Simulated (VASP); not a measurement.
# Hf16Si16O63 (a cell with a defect) in VASP: single point with PBE

Aim: the single point of Hf16Si16O63 (a cell with a defect) with PBE.

Everything below comes from runs of VASP 6.6.1. Logs are shortened: lines on timing, memory, paths and dates and some standing lists are left out, and cuts for length are marked.

## 1. The cell of the first run

The cell holds a defect, 95 atoms: a = 11.159 Å, b = 11.159 Å, c = 11.159 Å, α = 106.89°, β = 106.89°, γ = 114.77°.

## 2. Single point, PBE

INCAR

```
PREC = Accurate
ENCUT = 520
EDIFF = 1E-6
ISMEAR = -1
SIGMA = 0.01
LREAL = Auto
LASPH = T
NELM = 120
ALGO = Normal
ISIF = 2
LWAVE = F
LCHARG = F
GGA = PE
NBANDS = 354
NELECT = 600.0
GGA_COMPAT = F
```

KPOINTS

```
Automatic mesh
0
Gamma
  1 1 1
  0.25 0.25 0.25
```

POSCAR

```
Hf16Si16O63
1.0
   -6.6465279200      6.6465279200      6.0147349600
    6.6465279200     -6.6465279200      6.0147349600
    6.6465279200      6.6465279200     -6.0147349600
Hf Si O
16 16 63
Direct
   -0.0010621800      0.0010039800     -0.0007693600
    0.3738873300      0.1250840700      0.2496897700
   -0.0061095600     -0.0046432500      0.4985700800
    0.3576675700      0.1201774800      0.7375398700
    0.0082586300      0.5034084300      0.0048876700
    0.3774076800      0.6269588400      0.2504856800
   -0.0010629100      0.4997458500      0.4979697800
    0.3738848300      0.6242335900      0.7488376500
    0.4968550900     -0.0090015000      0.0058969000
    0.8748926500      0.1247637800      0.2501672500
    0.4982696600     -0.0001876100      0.4980270600
    0.8749941400      0.1238136100      0.7487576000
    0.4982660200      0.5002755300     -0.0015100000
    0.8749927700      0.6262718000      0.2512143400
    0.4851358900      0.4982281100      0.4869464000
    0.8914990300      0.6331939800      0.7583458200
    0.1196816200      0.3738895400      0.2458308100
    0.2496821300      0.2500765100     -0.0002837300
    0.1231871900      0.3731835200      0.7469550100
    0.2491556200      0.2502638100      0.4989293700
    0.1231884400      0.8762687800      0.2500413800
    0.2523805900      0.7493150800      0.0031029500
    0.1336186400      0.8783322400      0.7553243300
    0.2496828200      0.7500094100      0.4996461400
    0.6231792700      0.3732020100      0.2471545000
    0.7640932200      0.2591854000      0.0049454300
    0.6352048000      0.3337577800      0.8014781100
    0.7484745900      0.2513970900      0.5007326000
    0.6266713800      0.8740479800      0.2526580800
    0.7484726000      0.7477788100     -0.0028854400
    0.6231808900      0.8760625000      0.7500175900
    0.7498878800      0.7437278000      0.5061962500
    0.0674350100      0.1626957600      0.4047764000
    0.0281917600      0.3747859500      0.3363235500
    0.0281908900      0.1919067100      0.1534441300
    0.2505159300      0.1609969100      0.0934733000
    0.3469894600      0.2533763500      0.4131570500
    0.3030727600      0.4637531900      0.3393573700
    0.1286160700      0.4694954200      0.1591592100
    0.3407610300      0.4328583600      0.0919351600
    0.0668585300      0.1574122600      0.9062631000
    0.0351000100      0.3780552100      0.8405389800
    0.0310451700      0.1894238000      0.6552661600
    0.2417203000      0.1548003900      0.5869594100
    0.3392299300      0.2469408800      0.9062906300
    0.3059296600      0.4637355000      0.8388152000
    0.1221658400      0.4637562400      0.6545668100
    0.3469893200      0.4338704900      0.5936516400
    0.0668576600      0.6606360700      0.4094843800
    0.0310462400      0.8758157300      0.3416590600
    0.0351001500      0.6945978100      0.1570819700
    0.2544832500      0.6599998700      0.0945222800
    0.3407596700      0.7488644900      0.4079404800
    0.3059312400      0.9671492300      0.3422305900
    0.1221688600      0.9676377400      0.1584494700
    0.3405692800      0.9310451400      0.0934091400
    0.0701828900      0.6589703400      0.9112514100
    0.0419324000      0.8774665100      0.8469207900
    0.0419320700      0.6950496600      0.6645044400
    0.2505142400      0.6570807200      0.5895556900
    0.3405674700      0.7471977100      0.9095600800
    0.3185899800      0.9740776600      0.8445518400
    0.1221054600      0.9631878100      0.6589587400
    0.3392303300      0.9329807700      0.5923312400
    0.5664000400      0.1572838800      0.4028909700
    0.5326480300      0.3755194900      0.3403106600
    0.5303672300      0.1901568800      0.1507793200
    0.7331696300      0.1535561000      0.0796486900
    0.8408905000      0.2505682300      0.4096010100
    0.8056645000      0.4637601100      0.3415594800
    0.6237368400      0.4634012500      0.1542543900
    0.8577255100      0.4396643200      0.1037791400
    0.6041573100      0.2190454400      0.8851511100
    0.5245079500      0.3822170400      0.8306288400
    0.5245191800      0.1939156100      0.6423215200
    0.7503122600      0.1614559300      0.5936075100
    0.8577225500      0.2539847500      0.9180945500
    0.8013446000      0.4604239600      0.8409637000
    0.8337818700      0.4342716200      0.5937730000
    0.5672991400      0.6574129600      0.4099223000
    0.5359054900      0.8761581600      0.3436600800
    0.5359050900      0.6922808500      0.1597812400
    0.7503076600      0.6567370900      0.0888886200
    0.8399009600      0.7438598300      0.4131506700
    0.8090537600      0.9658721700      0.3432176900
    0.6251602700      0.9647920300      0.1604040600
    0.8408885100      0.9313264500      0.0903612300
    0.5663977300      0.6635423000      0.9091496400
    0.5303685800      0.8796243000      0.8402503000
    0.5326506000      0.6923752000      0.6571681900
    0.7416921800      0.6458381100      0.5958892300
    0.8337826300      0.7400501900      0.8995489800
    0.8056667000      0.9641443000      0.8419455600
    0.6237403000      0.9695201000      0.6603752300
    0.8399003000      0.9267864200      0.5960769800
```

Potentials or basis: VASP PAW PBE potentials, release 64 (Hf_pv, Si, O).

Command:

```sh
$ cat potpaw_PBE.64/Hf_pv/POTCAR potpaw_PBE.64/Si/POTCAR potpaw_PBE.64/O/POTCAR > POTCAR
$ mpirun -np 1 vasp_std > vasp.out
```

OUTCAR:

```text
PREC = Accurate
   ENCUT = 520
   EDIFF = 1E-6
   ISMEAR = -1
   LREAL = Auto
   LASPH = T
   NELM = 120
   ISIF = 2
   GGA = PE
   NELECT = 600.0

 ion  position               nearest neighbor table
   1  0.999  0.001  0.999-  93 2.13  35 2.14  55 2.14  58 2.16  41 2.26  87 2.26  36 2.27  92 2.35
                            18 3.00  30 3.02  16 3.62  12 3.63  10 3.64   2 3.65
   2  0.374  0.125  0.250-  65 2.13  36 2.14  56 2.15  37 2.15  66 2.27  54 2.27  55 2.28  67 2.31
                            21 3.01  25 3.01   9 3.61  11 3.63  15 3.64   1 3.65
   3  0.994  0.995  0.499-  85 2.10  50 2.13  43 2.13  63 2.17  44 2.25  84 2.28  95 2.28  33 2.37
                            32 3.03  20 3.07   4 3.51  12 3.61  14 3.61  10 3.65
   4  0.358  0.120  0.738-  44 2.04  45 2.12  64 2.12  63 2.16  62 2.26  73 2.29  74 2.38  75 2.38
                            27 2.71  23 2.92   3 3.51  13 3.68  11 3.68
   5  0.008  0.503  0.005-  39 2.09  51 2.14  42 2.14  52 2.23  78 2.24  57 2.25  77 2.25  72 2.25
                            26 2.94  22 2.96  27 3.39   6 3.59  16 3.63  14 3.68  12 3.68
   6  0.377  0.627  0.250-  52 2.11  40 2.14  53 2.14  80 2.15  39 2.25  81 2.25  82 2.25  38 2.29
                            29 2.97  17 3.04  15 3.50   5 3.59  11 3.64  13 3.64
   7  0.999  0.500  0.498-  70 2.13  34 2.14  47 2.14  59 2.16  49 2.26  69 2.26  60 2.27  79 2.35
                            24 3.00  28 3.02  16 3.62  14 3.63  10 3.64   8 3.65
   8  0.374  0.624  0.749-  88 2.13  60 2.14  61 2.15  48 2.15  90 2.27  46 2.27  47 2.28  89 2.31
                            19 3.01  31 3.01   9 3.61  13 3.63  15 3.64   7 3.65
   9  0.497  0.991  0.006-  86 2.08  67 2.13  89 2.13  62 2.15  68 2.19  56 2.20  61 2.20  22 2.91
                            26 3.23   2 3.61   8 3.61  10 3.62
  10  0.875  0.125  0.250-  33 2.11  87 2.16  69 2.16  35 2.26  34 2.26  86 2.26  85 2.28  68 2.29
                            17 3.00  29 3.02   9 3.62   7 3.64   1 3.64   3 3.65
  11  0.498  1.000  0.498-  75 2.13  54 2.14  81 2.14  94 2.15  53 2.27  76 2.28  65 2.29  64 2.29
                            28 3.00  24 3.01   2 3.63   6 3.64  12 3.67   4 3.68
  12  0.875  0.124  0.749-  77 2.14  41 2.14  95 2.15  76 2.15  43 2.26  94 2.27  93 2.29  42 2.30
                            19 3.00  31 3.01   3 3.61   1 3.63  11 3.67   5 3.68
  13  0.498  0.500  0.998-  74 2.13  46 2.14  82 2.14  71 2.15  40 2.27  83 2.28  88 2.29  45 2.29
                            30 3.00  18 3.01   8 3.63   6 3.64  14 3.67   4 3.68
  14  0.875  0.626  0.251-  72 2.14  49 2.14  84 2.15  83 2.15  50 2.26  71 2.27  70 2.29  51 2.30
                            21 3.00  25 3.01   3 3.61   7 3.63  13 3.67   5 3.68
  15  0.485  0.498  0.487-  38 2.01  90 2.16  66 2.16  80 2.17  37 2.22  48 2.22  91 2.29  32 2.96
                            20 2.99   6 3.50   8 3.64   2 3.64
  16  0.891  0.633  0.758-  57 2.06  92 2.11  79 2.11  91 2.16  58 2.20  59 2.20  78 2.35  23 2.95
                             1 3.62   7 3.62   5 3.63
  17  0.120  0.374  0.246-  39 1.63  34 1.63  35 1.63  38 1.65  10 3.00   6 3.04
  18  0.250  0.250  1.000-  40 1.64  41 1.64  36 1.64  45 1.64   1 3.00  13 3.01
  19  0.123  0.373  0.747-  42 1.63  46 1.64  47 1.64  43 1.65  12 3.00   8 3.01
  20  0.249  0.250  0.499-  33 1.64  44 1.64  37 1.64  48 1.64  15 2.99   3 3.07
  21  0.123  0.876  0.250-  51 1.63  54 1.64  55 1.64  50 1.65  14 3.00   2 3.01
  22  0.252  0.749  0.003-  52 1.62  61 1.63  56 1.63  57 1.63   9 2.91   5 2.96
  23  0.134  0.878  0.755-  63 1.64  59 1.64  58 1.64  62 1.65   4 2.92  16 2.95
  24  0.250  0.750  0.500-  53 1.64  49 1.64  60 1.64  64 1.64   7 3.00  11 3.01
  25  0.623  0.373  0.247-  70 1.64  71 1.64  67 1.64  66 1.65   2 3.01  14 3.01
  26  0.764  0.259  0.005-  68 1.61  72 1.63  77 1.63  73 1.66  27 2.85   5 2.94   9 3.23
  27  0.635  0.334  0.801-  78 1.61  75 1.62  74 1.62  73 1.77   4 2.71  26 2.85   5 3.39
  28  0.748  0.251  0.501-  65 1.64  76 1.64  69 1.65  79 1.65  11 3.00   7 3.02
  29  0.627  0.874  0.253-  82 1.63  81 1.63  85 1.63  86 1.64   6 2.97  10 3.02
  30  0.748  0.748  0.997-  88 1.64  83 1.64  87 1.65  92 1.65  13 3.00   1 3.02
  31  0.623  0.876  0.750-  93 1.64  94 1.64  89 1.64  90 1.65   8 3.01  12 3.01
  32  0.750  0.744  0.506-  84 1.64  95 1.64  80 1.65  91 1.68  15 2.96   3 3.03
  33  0.067  0.163  0.405-  20 1.64  10 2.11   3 2.37
  34  0.028  0.375  0.336-  17 1.63   7 2.14  10 2.26
  35  0.028  0.192  0.153-  17 1.63   1 2.14  10 2.26
  36  0.251  0.161  0.093-  18 1.64   2 2.14   1 2.27
  37  0.347  0.253  0.413-  20 1.64   2 2.15  15 2.22
[... 357 lines left out ...]
   EDIFF  = 0.1E-05   stopping-criterion for ELM
   LREAL  =      T    real-space projection
   EDIFFG = 0.1E-04   stopping-criterion for IOM
   NSW    =      0    number of steps for IOM
   IBRION =     -1    ionic relax: 0-MD 1-quasi-New 2-CG
   NFREE  =      0    steps in history (QN), initial steepest desc. (CG)
   ISIF   =      2    stress and relaxation
   ISYM   =      2    0-nonsym 1-usesym 2-fastsym
   POTIM  = 0.5000    time-step for ionic-motion
   TEBEG  =    0.0;   TEEND  =   0.0 temperature during run
   PSTRESS=    0.0 pullay stress
   NELECT =     600.0000    total number of electrons
   NUPDOWN=      -1.0000    fix difference up-down
   EMIN   =  10.00;   EMAX   =-10.00  energy-range for DOS
   EFERMI =   0.00;   METHOD = LEGACY
   ISMEAR =    -1;   SIGMA  =   0.01  broadening in eV -4-tet -1-fermi 0-gaus
   EFERMI_NEDOS =   21; number of points for ismear=-14 and -15
   IALGO  =     38    algorithm
   IMIX   =      4    mixing-type and parameters
     AMIX     =   0.40;   BMIX     =  1.00
     AMIX_MAG =   1.60;   BMIX_MAG =  1.00
  volume/ion in A,a.u.               =      11.19        75.50
  Fermi-wavevector in a.u.,A,eV,Ry     =   1.353017  2.556831 24.907567  1.830655
  Thomas-Fermi vector in A             =   2.480307
   LORBIT       =      0    0 simple, 1 ext, 2 COOP (PROOUT), +10 PAW based schemes
   GGA     = PE    functional components
   LHFCALC =     F    Hartree Fock is set to
   AEXX    =    0.0000 exact exchange contribution
   IVDW    =     0    specifies the selected vdW correction
   LEPSILON=     F    determine dielectric tensor
   LRPA    =     F    only Hartree local field effects (RPA)
 non-spin polarized calculation
  energy-cutoff  :      520.00
  volume of cell :     1062.84
 maximum number of plane-waves:     28596
 NGX is ok and might be reduce to    84
   NGX = 41   NGY = 41   NGZ = 41

 number of electron     600.0000000 magnetization

 Free energy of the ion-electron system (eV)
  ---------------------------------------------------
  ext. energy  EPLUGINS =         0.00000000
  ---------------------------------------------------
  free energy    TOTEN  =      -869.49958821 eV

  energy without entropy =     -869.49958821  energy(sigma->0) =     -869.49958821

 E-fermi :   3.1905     XC(G=0): -10.8486

 val. band max:        2.8685797134   @ k =   0.2500   0.2500   0.2500
 cond. band min:       7.2107622540   @ k =   0.2500   0.2500   0.2500
 fundamental gap:      4.3421825407
 Fermi energy:         3.1905336441

 k-point     1 :       0.2500    0.2500    0.2500
  band No.  band energies     occupation
      1     -26.8897      2.00000
      2     -26.7704      2.00000
      3     -26.6906      2.00000
      4     -26.6865      2.00000
      5     -26.6644      2.00000
      6     -26.6385      2.00000
[... 304 lines left out ...]
    311       8.5738      0.00000
    312       8.6052      0.00000
 [bands above 312 left out]

------------------------ aborting loop because EDIFF is reached ----------------------------------------

  FORCE on cell =-STRESS in cart. coord.  units (eV):
  Direction    XX          YY          ZZ          XY          YZ          ZX
  --------------------------------------------------------------------------------------
  -------------------------------------------------------------------------------------
  Total      -34.9753447    -20.1429816    -24.4052129      0.0011693      2.0741454     -0.0020278
  in kB      -52.7237671    -30.3646435    -36.7897663      0.0017627      3.1266814     -0.0030568
  external PRESSURE =     -39.9593923 kB  Pullay stress =       0.0000000 kB

 VOLUME and BASIS-vectors are now :
 -----------------------------------------------------------------------------
  energy-cutoff  :      520.00
  volume of cell :     1062.84
      direct lattice vectors                 reciprocal lattice vectors
    -6.646527920  6.646527920  6.014734960     0.000000000  0.075227247  0.083129182
     6.646527920 -6.646527920  6.014734960     0.075227247  0.000000000  0.083129182
     6.646527920  6.646527920 -6.014734960     0.075227247  0.075227247  0.000000000

 POSITION                                       TOTAL-FORCE (eV/Angst)
 -----------------------------------------------------------------------------------
      0.00862     13.27421      0.00428         0.026545      0.000593      0.015722
      0.00589      3.31325      1.49936         0.008652      0.011330     -0.003070
      3.32351      3.30401      8.96603         0.000023      0.009986     -0.000196
      3.32359      6.48056     -1.56200        -0.000980     -0.064685     -0.070751
      3.32351     -3.25854      3.04814        -0.000070      0.057305      0.039698
      3.32351      0.00621      4.53439         0.000229     -0.034006      0.012803
[... 87 lines left out ...]
      6.68744      2.09097      5.61106        -0.005894     -0.121280      0.158045
      4.53933      3.38435      7.04091         0.139795     -0.009616      0.170222
 -----------------------------------------------------------------------------------
    total drift:                               -0.004041     -0.007848      0.019836

  FREE ENERGIE OF THE ION-ELECTRON SYSTEM (eV)
  ---------------------------------------------------
  free  energy   TOTEN  =      -869.4995882107 eV

  energy  without entropy=     -869.4995882107  energy(sigma->0) =     -869.49958821
```

It took 30 min on 1 thread of Intel Xeon 8259CL, shared host; peak memory 1.2 GiB.

What came out:

```yaml
Free_energy: -869.4996 eV
Largest_force: 0.234 eV/Å
```

Forces in eV/Å, atoms in the order of the input:
```
Hf   0.027  0.001  0.016
Hf   0.009  0.011 -0.003
Hf   0.000  0.010  0.000
Hf  -0.001 -0.065 -0.071
Hf   0.000  0.057  0.040
Hf   0.000 -0.034  0.013
Hf  -0.026  0.001  0.016
Hf  -0.008  0.011 -0.003
Hf  -0.001  0.046 -0.075
Hf   0.000  0.060 -0.019
Hf   0.004 -0.011  0.011
Hf   0.003  0.014 -0.003
Hf  -0.004 -0.011  0.011
Hf  -0.003  0.015 -0.003
Hf   0.000 -0.116  0.035
Hf   0.000  0.046  0.100
Si   0.000  0.018  0.037
Si   0.003 -0.001  0.007
Si  -0.008  0.002 -0.002
Si   0.000  0.001 -0.033
Si   0.008  0.002 -0.001
Si   0.000  0.000  0.001
Si   0.000  0.002  0.000
Si  -0.002 -0.001  0.007
Si   0.005  0.002 -0.013
Si   0.000  0.008 -0.038
Si   0.000  0.015  0.012
Si   0.002 -0.003  0.009
Si   0.000 -0.005  0.007
Si  -0.002 -0.003  0.009
Si  -0.004  0.001 -0.012
Si   0.000  0.010 -0.013
O    0.000 -0.162 -0.110
O    0.141  0.005 -0.167
O   -0.141  0.005 -0.168
O   -0.005  0.127 -0.165
O   -0.120 -0.019  0.166
O    0.000  0.151  0.130
O    0.000 -0.141  0.147
O    0.121  0.008  0.164
O   -0.002 -0.124 -0.166
O    0.142  0.012 -0.158
O   -0.117 -0.001 -0.167
O    0.000  0.144 -0.151
O   -0.127 -0.020  0.151
O    0.008  0.130  0.164
O    0.004 -0.128  0.160
O    0.120 -0.019  0.166
O    0.001 -0.123 -0.166
O    0.117 -0.001 -0.167
O   -0.142  0.012 -0.158
O    0.000  0.127 -0.185
O   -0.121  0.008  0.164
O   -0.007  0.130  0.164
O   -0.003 -0.128  0.160
O    0.113 -0.003  0.187
O    0.000 -0.157 -0.168
O    0.114 -0.007 -0.188
O   -0.115 -0.007 -0.188
O    0.005  0.127 -0.165
O   -0.113 -0.003  0.187
O    0.000  0.113  0.154
O    0.000 -0.121  0.200
O    0.127 -0.020  0.151
O    0.001 -0.133 -0.161
O    0.114 -0.020 -0.147
O   -0.127  0.026 -0.150
O    0.000  0.081 -0.166
O   -0.120 -0.003  0.154
O    0.000  0.138  0.164
O    0.006 -0.121  0.158
O    0.142 -0.021  0.160
O    0.000 -0.091 -0.092
O    0.171 -0.030 -0.128
O   -0.171 -0.030 -0.128
O   -0.008  0.126 -0.156
O   -0.142 -0.021  0.160
O    0.000  0.101  0.159
O    0.139  0.016  0.149
O    0.000 -0.123 -0.198
O    0.136 -0.006 -0.171
O   -0.136 -0.006 -0.171
O    0.008  0.126 -0.157
O   -0.139 -0.010  0.170
O    0.000  0.140  0.163
O    0.000 -0.144  0.156
O    0.120 -0.003  0.155
O   -0.001 -0.132 -0.161
O    0.128  0.026 -0.150
O   -0.113 -0.020 -0.148
O    0.000  0.112 -0.128
O   -0.139  0.016  0.149
O    0.000  0.138  0.164
O   -0.006 -0.121  0.158
O    0.140 -0.010  0.170
```

Caveat: the k points lie up to 0.70 Å⁻¹ apart; the cell carries a net charge on a neutralising background, which shifts energy and pressure; the cell is charged against a uniform background, so pressure and absolute levels hang on convention; spin-orbit coupling is left out, which moves the levels of the heavy elements.
